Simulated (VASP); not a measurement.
Runs of VASP 6.6.1 on Mg. The structure is that of space group P6_3/mmc (No. 194), or close to it. The cells are those of the table. 

```tsv
task	cell	gap on the mesh (eV)	pressure (GPa)
single point	a = 3.151, b = 3.151, c = 5.049 Å, angles 90.0, 90.0, 120.0°, 2 atoms	none	(a)
single point	a = 3.086, b = 3.086, c = 4.946 Å, angles 90.0, 90.0, 120.0°, 2 atoms	none	2.7
single point	a = 3.243, b = 3.243, c = 5.196 Å, angles 90.0, 90.0, 120.0°, 2 atoms	none	-3.0
relaxation of shape and atoms at fixed volume	relaxed from a = 3.119, b = 3.119, c = 4.998 Å, angles 90.0, 90.0, 120.0°, 2 atoms	none	1.2
relaxation of shape and atoms at fixed volume	relaxed from a = 3.053, b = 3.053, c = 4.892 Å, angles 90.0, 90.0, 120.0°, 2 atoms	none	4.4
```

Alike in all rows: level PBE+D3(BJ); potentials or basis VASP PAW PBE potentials, release 64 (Mg); no spin polarisation; k mesh 15 × 15 × 8; cutoff (eV) 600; smearing gaussian 0.1 eV.

**Question.** Estimate the missing entries.

**Answer.** (a) -0.1.

Caveats: the cell stands under tension (at least some runs).

A gap of «none» marks levels without a gap at the run's occupations.

Wall times with 2 atoms in the input: PBE+D3(BJ) cell relaxation (2 runs), 22 to 33 s each; PBE+D3(BJ) single point (3 runs), 38 to 61 s each. They ran on one MPI rank of Intel Xeon (Emerald Rapids) or Intel Xeon 8481C. Launch command: `mpirun -np 1 vasp_std > vasp.out`. Each time covers all that its run computed. The hosts were shared with other jobs.
